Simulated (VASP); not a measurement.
# Sn32O31 (a cell with a defect) in VASP: a series of runs, part 2 of 3

VASP 6.6.1. The steps go on from the part before.

## 3. Single point, PBE, collinear spin

Contents of INCAR:

```
SYSTEM = Sn32O31
ALGO = Normal
EDIFF = 1E-6
ENCUT = 520
GGA = PE
ISIF = 2
ISMEAR = 0
ISPIN = 2
LASPH = .True.
LCHARG = .True.
LELF = .True.
LORBIT = 11
LREAL = Auto
LUSENCCL = .False.
LVHAR = .True.
LWAVE = .False.
MAGMOM = 0 0 0 0 0 0 0 0 0 0.5 0 0 0 0 0 0 0 0 0 0 0 0 0.5 0 0 0 0.5 0 0 0 0 0 0 0 0 0 0 0 0 0 0 0 0 0 0 0 0 0 0.5 0 0 0 0.5 0 0 0 0.5 0 0 0 0 0 0.5
NBANDS = 358
NELM = 150
PREC = Accurate
SIGMA = 0.05
```

Contents of KPOINTS:

```
k-points
0
Gamma
  1 1 1
  0 0 0
```

Contents of POSCAR:

```
Sn32O31
1.0
   -6.7100100000      0.0000000000     -8.4439400000
   -6.7100100000      0.0000000000      8.4439400000
    6.7100100000     11.3482080000      0.0000000000
Sn O
32 31
Direct
    0.9274789915      0.1889542012      0.1162951148
    0.9313291260      0.6858243799      0.6167586674
    0.4283737319      0.1875615457      0.1142070819
    0.9297132847      0.1836085526      0.6168452303
    0.6826718108      0.4331645651      0.6153384456
    0.4338242558      0.6870424818      0.6178149412
    0.9269629949      0.6859632041      0.1143256131
    0.6784300678      0.9364969448      0.1155040408
    0.4304470244      0.1846034062      0.6148605898
    0.1610566840      0.4375077432      0.5985528804
    0.6760872470      0.4372472206      0.1132833441
    0.4281866273      0.6864848686      0.1144890044
    0.1777333353      0.9373752118      0.1149623863
    0.6780934447      0.9357186292      0.6138304531
    0.1790661662      0.4371782660      0.1153892297
    0.1829933424      0.9327037722      0.6155168871
    0.0650746404      0.0725139821      0.3872754043
    0.0630654797      0.5712888475      0.8843396736
    0.5657164984      0.0704090928      0.3832616861
    0.0619121807      0.0730820803      0.8856562256
    0.8130621577      0.3209500580      0.8839873130
    0.5607804980      0.5717391486      0.8828517337
    0.0703919336      0.5577003257      0.3894366910
    0.8166458460      0.8195665060      0.3859313209
    0.5632366121      0.0709441282      0.8839725564
    0.3111945523      0.3222519857      0.8827409075
    0.8312177460      0.3197400294      0.3896007384
    0.5662478699      0.5701764174      0.3861147019
    0.3130767735      0.8174084484      0.3832561863
    0.8126852525      0.8238706634      0.8857375493
    0.3149621123      0.3232941422      0.3879953912
    0.3132682034      0.8214966890      0.8843954836
    0.0374957793      0.9089894816      0.9463807521
    0.5394920297      0.4074674101      0.4486919843
    0.0383318327      0.4079006640      0.9463328589
    0.7860443918      0.6593361654      0.9458997841
    0.5386388750      0.9081554340      0.9464610523
    0.0418431254      0.9101428001      0.4493782834
    0.7913105491      0.1533649078      0.4466921223
    0.5359055900      0.4075605326      0.9433794718
    0.2881609458      0.6573438134      0.9453194652
    0.7911416869      0.6568197107      0.4480441613
    0.5387390459      0.9048013948      0.4435135398
    0.2896242784      0.1575423338      0.4467992758
    0.7884929577      0.1579992011      0.9462847441
    0.2936947959      0.6554870423      0.4474019796
    0.2865914987      0.1600205765      0.9457594182
    0.8433025750      0.9640608139      0.0557258206
    0.8469784028      0.4602201397      0.5541551596
    0.3406945539      0.9623732216      0.0528171473
    0.8440509556      0.9592871105      0.5547630006
    0.5941228309      0.2086060924      0.5530877732
    0.3419078870      0.4623813571      0.5570896551
    0.8400451631      0.4612012033      0.0519617186
    0.5917058003      0.7112425811      0.0528401318
    0.3448311406      0.9590916034      0.5528478485
    0.0938686043      0.2154685840      0.5557875861
    0.5908437931      0.2119715062      0.0519072606
    0.3416466708      0.4612956302      0.0527495459
    0.0906409114      0.7122282717      0.0527853433
    0.5958702318      0.7109963244      0.5552663589
    0.0917778714      0.2125240816      0.0556718960
    0.0936238707      0.7073264911      0.5536113674
```

Potentials or basis: VASP PAW PBE potentials, release 64 (Sn_d, O).

Command:

```console
$ cat potpaw_PBE.64/Sn_d/POTCAR potpaw_PBE.64/O/POTCAR > POTCAR
$ mpirun -np 1 vasp_gam > vasp.out
```

OUTCAR:

```text
SYSTEM = Sn32O31
   EDIFF = 1E-6
   ENCUT = 520
   GGA = PE
   ISIF = 2
   ISMEAR = 0
   ISPIN = 2
   LASPH = .True.
   LORBIT = 11
   LREAL = Auto
   NELM = 150
   PREC = Accurate

 ion  position               nearest neighbor table
   1  0.927  0.189  0.116-  45 2.13  48 2.16  62 2.16   8 3.36  15 3.36  25 3.75  21 3.75  30 3.76
                            20 3.76
   2  0.931  0.686  0.617-  42 2.13  63 2.16  49 2.16  16 3.35   5 3.35  24 3.75  28 3.76
   3  0.428  0.188  0.114-  47 2.14  58 2.16  50 2.16  11 3.34  13 3.37  25 3.76  20 3.76
   4  0.930  0.184  0.617-  39 2.14  51 2.15  57 2.17  14 3.33  10 3.39  27 3.71  17 3.74  24 3.75
[... 67 lines left out ...]
  62  0.092  0.213  0.056-  20 2.14   1 2.16  15 2.16
  63  0.094  0.707  0.554-  23 2.15   2 2.16  16 2.17

  LATTYP: Found a face centered orthorhombic cell.
 ALAT       =    13.4200200000
 B/A-ratio  =     1.2584094510
 C/A-ratio  =     1.6912356315

  Lattice vectors:

 A1 = (   0.0000000000,  11.3482080000,   8.4439400000)
 A2 = (  -6.7100100000,  11.3482080000,   0.0000000000)
 A3 = (  -6.7100100000,   0.0000000000,   8.4439400000)

Analysis of symmetry for initial positions (statically):
=====================================================================
 Subroutine PRICEL returns:
 Original cell was already a primitive cell.

 Routine SETGRP: Setting up the symmetry group for a
 face centered orthorhombic supercell.

 Subroutine GETGRP returns: Found  1 space group operations
 (whereof  1 operations were pure point group operations)
 out of a pool of  8 trial point group operations.

The static configuration has the point symmetry C_1 .

Analysis of symmetry for dynamics (positions and initial velocities):
=====================================================================
 Subroutine PRICEL returns:
 Original cell was already a primitive cell.

 Routine SETGRP: Setting up the symmetry group for a
 face centered orthorhombic supercell.

 Subroutine GETGRP returns: Found  1 space group operations
 (whereof  1 operations were pure point group operations)
 out of a pool of  8 trial point group operations.

The dynamic configuration has the point symmetry C_1 .

Analysis of structural, dynamic, and magnetic symmetry:
=====================================================================
 Subroutine PRICEL returns:
 Original cell was already a primitive cell.

 Routine SETGRP: Setting up the symmetry group for a
 face centered orthorhombic supercell.

 Subroutine GETGRP returns: Found  1 space group operations
 (whereof  1 operations were pure point group operations)
 out of a pool of  8 trial point group operations.

The overall configuration has the point symmetry C_1 .

 Subroutine INISYM returns: Found  1 space group operations
 (whereof  1 operations are pure point group operations),
 and found     1 'primitive' translations

----------------------------------------------------------------------------------------

                                     Primitive cell

  volume of cell :    1285.9545

  direct lattice vectors                    reciprocal lattice vectors
    -6.710010000  0.000000000 -8.443940000    -0.074515537  0.044059820 -0.059214064
    -6.710010000  0.000000000  8.443940000    -0.074515537  0.044059820  0.059214064
     6.710010000 11.348208000  0.000000000     0.000000000  0.088119640  0.000000000
[... 196 lines left out ...]
   EFERMI =   0.00;   METHOD = LEGACY
   ISMEAR =     0;   SIGMA  =   0.05  broadening in eV -4-tet -1-fermi 0-gaus
   EFERMI_NEDOS =   21; number of points for ismear=-14 and -15
   IALGO  =     38    algorithm
   IMIX   =      4    mixing-type and parameters
     AMIX     =   0.40;   BMIX     =  1.00
     AMIX_MAG =   1.60;   BMIX_MAG =  1.00
  volume/ion in A,a.u.               =      20.41       137.75
  Fermi-wavevector in a.u.,A,eV,Ry     =   1.293290  2.443964 22.757105  1.672600
  Thomas-Fermi vector in A             =   2.424945
   LORBIT       =     11    0 simple, 1 ext, 2 COOP (PROOUT), +10 PAW based schemes
[... 20 lines left out ...]
  ---------------------------------------------------
  free energy    TOTEN  =      -350.83934661 eV

  energy without entropy =     -350.83934661  energy(sigma->0) =     -350.83934661

 E-fermi :   5.4719     XC(G=0):  -9.4990

 val. band max:        5.1644292997   @ k =   0.0000   0.0000   0.0000
 cond. band min:       6.3403040888   @ k =   0.0000   0.0000   0.0000
 fundamental gap:      1.1758747891
 Fermi energy:         5.4719231412

 spin component 1

 k-point     1 :       0.0000    0.0000    0.0000
  band No.  band energies     occupation
      1     -16.4156      1.00000
      2     -16.4057      1.00000
      3     -16.3992      1.00000
      4     -16.3942      1.00000
      5     -16.3877      1.00000
      6     -16.3873      1.00000
[... 321 lines left out ...]
    328       7.4063      0.00000
    329       7.4399      0.00000
 Fermi energy:         5.4719231412

 spin component 2

 k-point     1 :       0.0000    0.0000    0.0000
  band No.  band energies     occupation
      1     -16.4156      1.00000
      2     -16.4057      1.00000
      3     -16.3992      1.00000
      4     -16.3942      1.00000
      5     -16.3877      1.00000
      6     -16.3873      1.00000
[... 321 lines left out ...]
    328       7.4063      0.00000
    329       7.4399      0.00000
 [bands above 329 left out]

------------------------ aborting loop because EDIFF is reached ----------------------------------------

  FORCE on cell =-STRESS in cart. coord.  units (eV):
  Direction    XX          YY          ZZ          XY          YZ          ZX
  --------------------------------------------------------------------------------------
  -------------------------------------------------------------------------------------
  Total        3.4969158     10.4496273      5.1530736     -0.0763271      0.0717246      0.0012859
  in kB        4.3568255     13.0192449      6.4202411     -0.0950963      0.0893621      0.0016021
  external PRESSURE =       7.9321038 kB  Pullay stress =       0.0000000 kB

 VOLUME and BASIS-vectors are now :
 -----------------------------------------------------------------------------
  energy-cutoff  :      520.00
  volume of cell :     1285.95
      direct lattice vectors                 reciprocal lattice vectors
    -6.710010000  0.000000000 -8.443940000    -0.074515537  0.044059820 -0.059214064
    -6.710010000  0.000000000  8.443940000    -0.074515537  0.044059820  0.059214064
     6.710010000 11.348208000  0.000000000     0.000000000  0.088119640  0.000000000

 POSITION                                       TOTAL-FORCE (eV/Angst)
 -----------------------------------------------------------------------------------
     -6.71094      1.31974     -6.23606        -0.000946      0.098758      0.024004
     -6.71266      6.99911     -2.07303         0.004886      0.057078      0.000670
     -3.36660      1.29605     -2.03340         0.010670      0.076741      0.030701
     -3.33136      7.00009     -6.30006        -0.049117      0.115059      0.004560
     -3.35835      6.98299     -2.10682        -0.009198      0.077612      0.001074
     -3.37548      7.01109      2.13816         0.000630      0.097279      0.032955
[... 55 lines left out ...]
     -1.66831      0.63178      1.01957        -0.005783      0.002654     -0.026004
     -1.65965      6.28250      5.18207        -0.005623     -0.053828     -0.018419
 -----------------------------------------------------------------------------------
    total drift:                                0.026531      0.010334      0.013191

  FREE ENERGIE OF THE ION-ELECTRON SYSTEM (eV)
  ---------------------------------------------------
  free  energy   TOTEN  =      -350.8393466059 eV

  energy  without entropy=     -350.8393466059  energy(sigma->0) =     -350.83934661

 total charge

# of ion       s       p       d       tot
------------------------------------------
    1        1.268   0.813  10.066  12.148
    2        1.275   0.809  10.065  12.149
    3        1.277   0.806  10.063  12.146
    4        1.276   0.807  10.065  12.148
    5        1.277   0.804  10.065  12.146
    6        1.276   0.807  10.065  12.148
[... 55 lines left out ...]
   62        1.574   3.415   0.000   4.989
   63        1.575   3.409   0.000   4.984
--------------------------------------------------
tot         89.683 131.663 321.944 543.290

 magnetization (x)

# of ion       s       p       d       tot
------------------------------------------
    1       -0.000   0.000  -0.000   0.000
    2       -0.000  -0.000   0.000  -0.000
    3        0.000   0.000  -0.000  -0.000
    4       -0.000  -0.000   0.000  -0.000
    5       -0.000   0.000  -0.000   0.000
    6       -0.000  -0.000  -0.000  -0.000
[... 55 lines left out ...]
   62       -0.000   0.000   0.000   0.000
   63        0.000   0.000   0.000   0.000
--------------------------------------------------
tot          0.000   0.000  -0.000   0.000
```

Wall time 5.1 min (1 × NVIDIA H100 80GB with 1 thread of AMD EPYC 7R13 (Zen 3), shared host); peak memory 2.1 GiB.

Results:

* Free energy: -350.8393 eV
* Pressure: 0.8 GPa
* Largest force: 0.125 eV/Å
* Band gap on the k mesh: 1.18 eV
* Net moment: 0.00 μB per cell
* Valence electrons inside the program's atomic spheres: Sn 12.15, 12.14, 12.13 (each value once); O 4.99, 4.98 (each value once)

Forces in eV/Å, atoms in the order of the input:
```
Sn  -0.001  0.099  0.024
Sn   0.005  0.057  0.001
Sn   0.011  0.077  0.031
Sn  -0.049  0.115  0.005
Sn  -0.009  0.078  0.001
Sn   0.001  0.097  0.033
Sn  -0.005  0.069  0.024
Sn   0.002  0.077  0.034
Sn   0.000  0.088  0.002
Sn  -0.014  0.073  0.080
Sn  -0.002  0.071  0.025
Sn   0.003  0.063  0.029
Sn   0.001  0.084  0.018
Sn  -0.006  0.078  0.043
Sn  -0.004  0.078  0.039
Sn   0.028  0.078  0.024
Sn   0.014 -0.092  0.052
Sn  -0.005 -0.092  0.022
Sn   0.007 -0.066  0.015
Sn  -0.008 -0.073  0.041
Sn   0.000 -0.083  0.020
Sn   0.003 -0.085  0.036
Sn   0.039 -0.066  0.003
Sn  -0.001 -0.076  0.019
Sn   0.000 -0.083  0.019
Sn   0.006 -0.084  0.040
Sn  -0.038 -0.082 -0.009
Sn   0.005 -0.085  0.007
Sn   0.026 -0.057 -0.011
Sn  -0.003 -0.071  0.027
Sn  -0.015 -0.107  0.030
Sn   0.009 -0.091  0.026
O    0.000  0.000 -0.021
O    0.004  0.007 -0.031
O    0.003  0.014 -0.028
O   -0.009  0.015 -0.029
O   -0.006  0.012 -0.029
O   -0.001 -0.002 -0.042
O   -0.023 -0.004  0.021
O   -0.004  0.013 -0.037
O   -0.004  0.006 -0.025
O   -0.003 -0.008 -0.008
O   -0.002 -0.028 -0.023
O   -0.003  0.000 -0.037
O    0.001 -0.006 -0.022
O    0.004  0.012  0.008
O    0.004  0.015 -0.030
O    0.008  0.001 -0.029
O    0.006 -0.044 -0.009
O   -0.009 -0.001 -0.019
O    0.019  0.001 -0.033
O    0.006 -0.010 -0.024
O   -0.002  0.011 -0.046
O   -0.001  0.003 -0.018
O    0.003  0.012 -0.024
O   -0.005  0.000 -0.022
O    0.030  0.018 -0.052
O    0.000  0.002 -0.020
O   -0.005  0.012 -0.025
O    0.004  0.005 -0.016
O   -0.004  0.008 -0.038
O   -0.006  0.003 -0.026
O   -0.006 -0.054 -0.018
```

Levels at points of the mesh, in eV from the valence-band top:
Spin up:
```tsv
k point	band 313	band 314	band 315	band 316	band 317	band 318	band 319	band 320	band 321	band 322
(0.00, 0.00, 0.00)	-0.96	-0.83	-0.82	-0.41	0.00	1.18	1.32	1.57	1.67	1.72
```
Spin down:
```csv
k point,band 315,band 316,band 317,band 318,band 319,band 320
"(0.00, 0.00, 0.00)",-0.82,-0.41,0.00,1.18,1.32,1.57
```

Caveat: the k points lie up to 0.66 Å⁻¹ apart; spin-orbit coupling is left out, which moves the levels of the heavy elements.

## 4. Single point, PBE, collinear spin

Contents of INCAR:

```
SYSTEM = Sn32O31
ALGO = Normal
EDIFF = 1E-7
ENCUT = 520
GGA = PE
ISIF = 2
ISMEAR = 0
ISPIN = 2
LASPH = .TRUE.
LCHARG = .FALSE.
LORBIT = 11
LREAL = Auto
LUSENCCL = .FALSE.
LWAVE = .FALSE.
MAGMOM = 0 0 0 0 0 0 0 0 0 0.2 0 0 0 0 0 0 0 0 0 0 0 0 0.2 0 0 0 0.2 0 0 0 0 0 0 0 0 0 0 0 0 0 0 0 0 0 0 0 0 0 0.2 0 0 0 0.2 0 0 0 0.2 0 0 0 0 0 0.2
NBANDS = 358
NELM = 150
PREC = Accurate
SIGMA = 0.05
```

Contents of KPOINTS:

```
k-points
0
G
  1 1 1
  0 0 0
```

POSCAR is that of step 3.

Command:

```console
$ cat potpaw_PBE.64/Sn_d/POTCAR potpaw_PBE.64/O/POTCAR > POTCAR
$ mpirun -np 1 vasp_gam > vasp.out
```

Run time: 5.8 min. Hardware: 1 × NVIDIA H100 80GB with 1 thread of AMD EPYC 7R13 (Zen 3), shared host; peak memory 2.2 GiB.

Results (log left out):

```yaml
Free_energy: -350.8393 eV
Pressure: 0.8 GPa
Largest_force: 0.125 eV/Å
Band_gap_on_the_k_mesh: 1.18 eV
Net_moment: 0.00 μB per cell
Valence_electrons_inside_the_program's_atomic_spheres: Sn 12.15, 12.14, 12.13 (each value once); O 4.99, 4.98 (each value once)
```

Forces in eV/Å, atoms in the order of the input:
```
Sn  -0.001  0.099  0.024
Sn   0.005  0.057  0.001
Sn   0.011  0.077  0.031
Sn  -0.049  0.115  0.005
Sn  -0.009  0.078  0.001
Sn   0.001  0.097  0.033
Sn  -0.005  0.069  0.024
Sn   0.002  0.076  0.034
Sn   0.000  0.088  0.002
Sn  -0.014  0.073  0.080
Sn  -0.002  0.071  0.025
Sn   0.003  0.063  0.029
Sn   0.001  0.084  0.018
Sn  -0.006  0.078  0.043
Sn  -0.004  0.078  0.039
Sn   0.028  0.078  0.024
Sn   0.014 -0.092  0.052
Sn  -0.005 -0.092  0.022
Sn   0.007 -0.066  0.015
Sn  -0.008 -0.073  0.041
Sn   0.000 -0.083  0.020
Sn   0.003 -0.085  0.036
Sn   0.039 -0.066  0.003
Sn  -0.001 -0.076  0.019
Sn   0.000 -0.083  0.019
Sn   0.006 -0.084  0.040
Sn  -0.038 -0.082 -0.009
Sn   0.005 -0.085  0.007
Sn   0.026 -0.057 -0.011
Sn  -0.003 -0.071  0.027
Sn  -0.015 -0.107  0.030
Sn   0.009 -0.091  0.026
O    0.000  0.000 -0.021
O    0.004  0.007 -0.031
O    0.003  0.014 -0.028
O   -0.009  0.015 -0.029
O   -0.006  0.012 -0.029
O   -0.001 -0.002 -0.042
O   -0.023 -0.005  0.021
O   -0.004  0.013 -0.037
O   -0.004  0.006 -0.025
O   -0.003 -0.008 -0.008
O   -0.002 -0.028 -0.023
O   -0.003  0.000 -0.037
O    0.001 -0.006 -0.022
O    0.004  0.012  0.008
O    0.004  0.015 -0.030
O    0.008  0.001 -0.029
O    0.006 -0.044 -0.009
O   -0.009 -0.001 -0.019
O    0.019  0.001 -0.033
O    0.006 -0.010 -0.024
O   -0.002  0.011 -0.046
O   -0.001  0.003 -0.018
O    0.003  0.012 -0.024
O   -0.006  0.000 -0.022
O    0.031  0.018 -0.052
O    0.000  0.002 -0.020
O   -0.005  0.012 -0.025
O    0.004  0.005 -0.016
O   -0.004  0.008 -0.038
O   -0.006  0.003 -0.026
O   -0.006 -0.054 -0.018
```

Stress tensor (GPa, compression positive):
```
 0.44 -0.01  0.00
-0.01  1.30  0.01
 0.00  0.01  0.64
```

Levels at points of the mesh, in eV from the valence-band top:
Spin up:
```tsv
k point	band 313	band 314	band 315	band 316	band 317	band 318	band 319	band 320	band 321	band 322
(0.00, 0.00, 0.00)	-0.96	-0.83	-0.82	-0.41	0.00	1.18	1.32	1.57	1.67	1.72
```
Spin down:
```
           k point  band 314  band 315  band 316  band 317  band 318  band 319  band 320  band 321
(0.00, 0.00, 0.00)     -0.83     -0.82     -0.41      0.00      1.18      1.32      1.57      1.67
```

Caveat: the k points lie up to 0.66 Å⁻¹ apart; spin-orbit coupling is left out, which moves the levels of the heavy elements.

(Continued in part 3 of 3.)
